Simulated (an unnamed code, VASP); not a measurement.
## One calculation of HgTe, two programs

The input POSCAR:

```
HgTe
1.0
    4.6424429264      0.0059962511     -0.0007900577
   -2.3160285574      3.9718876761     -0.0128835687
   -0.0017688822     -0.0343290411     10.3483959056
Hg Te
3 3
Direct
    0.2920638526      0.2804832855     -0.0052256170
   -0.0067127915      0.6882725867      0.6532619996
    0.7269363640     -0.0221242107      0.3383654017
    0.4869528383      0.4755015998      0.4779970441
   -0.0017552248      0.5183156589      0.1756623985
    0.4991542618     -0.0173562254      0.8372897504
```

INCAR.step1

```
SYSTEM = HgTe
PREC = Accurate ; ENCUT = 520
ISMEAR = 0 ; SIGMA = 0.02
LREAL = .FALSE. ; LASPH = .TRUE.
NELM = 80 ; NBANDS = 36
GGA = PE ; ALGO = Normal
EDIFF = 1E-4 ; LWAVE = .TRUE.
LCHARG = .FALSE.
```

INCAR.step2

```
SYSTEM = HgTe
PREC = Accurate ; ENCUT = 520
EDIFF = 1E-7 ; ISMEAR = 0
SIGMA = 0.02 ; LREAL = .FALSE.
LASPH = .TRUE. ; NELM = 80
ALGO = Normal ; ISIF = 2
LWAVE = .FALSE. ; LCHARG = .FALSE.
METAGGA = R2SCAN ; LMIXTAU = .TRUE.
NBANDS = 36 ; ISTART = 1
```

KPOINTS

```
Automatic mesh
0
G
  6 6 2
  0 0 0
```

Input for the unnamed code:

```yaml
crystal:
  lattice:
    - [4.6424429264, 0.0059962511, -0.0007900577]
    - [-2.3160285574, 3.9718876761, -0.0128835687]
    - [-0.0017688822, -0.0343290411, 10.3483959056]
  atoms:
    - { symbol: Hg, position: [0.2920638526, 0.2804832855, -0.005225617] }
    - { symbol: Hg, position: [-0.0067127915, 0.6882725867, 0.6532619996] }
    - { symbol: Hg, position: [0.726936364, -0.0221242107, 0.3383654017] }
    - { symbol: Te, position: [0.4869528383, 0.4755015998, 0.4779970441] }
    - { symbol: Te, position: [-0.0017552248, 0.5183156589, 0.1756623985] }
    - { symbol: Te, position: [0.4991542618, -0.0173562254, 0.8372897504] }
basis:
  ecutwfc: 500
kpoints:
  mp_grid: { grid: [6, 6, 2] }
hamiltonian:
  xc: r2scan
scf:
  occupations: { method: gaussian, width: 0.02 }
output:
  forces: true
  stress: true
  eigenvalues: true
```

Change from the starting cell: kmesh displaced: [6, 6, 2] Gamma-centred.

Alike in both runs: task single point; functional r2SCAN; k mesh 6 × 6 × 2; occupations gaussian, width 0.02 eV; no spin polarisation.

|  | VASP | unnamed code |
| --- | --- | --- |
| version | VASP 6.6.1 | unnamed code |
| potentials or method | VASP PAW PBE potentials, release 64 (Hg, Te), cutoff 520 eV | scalar-relativistic, plane waves, PAW |
| valence electrons in the cell | 54 | 108 |

|  | VASP | unnamed code | unnamed code less VASP |
| --- | --- | --- | --- |
| gap on the k mesh at the Fermi level (eV) | 0.59 | 0.61 | +0.016 |
| least direct gap on the mesh (eV) | 1.21 | 1.24 | +0.023 |
| pressure (GPa) | 2.3 | 2.1 | -0.17 |
| traceless stress, the component that is largest in VASP (GPa) | -2.33 | -2.30 | +0.028 |
| rms of the force components (eV/Å) | 1.007 | 0.993 | -0.0146 |

VASP's potentials were made for PBE, not for r2SCAN. Atom by atom the forces differ by 0.022 eV/Å (rms over components). VASP's potentials hold 54 valence electrons a cell and the unnamed code's 108, so a difference there can come from the potentials and not from the codes.

Spin-orbit coupling is off throughout.

Run times:

- unnamed code: 70 s of wall time on 1 thread of a virtual AMD Turin (Zen 5), started by `dft run input.yaml --threads 1 --pin off --max-ram 2560MiB --backend cpu --events-out ev --progress --plain --runs-dir out`.

Each run was timed once on a shared host, so it is rough. A time includes anything else that the run computed. The unnamed code was a development build.
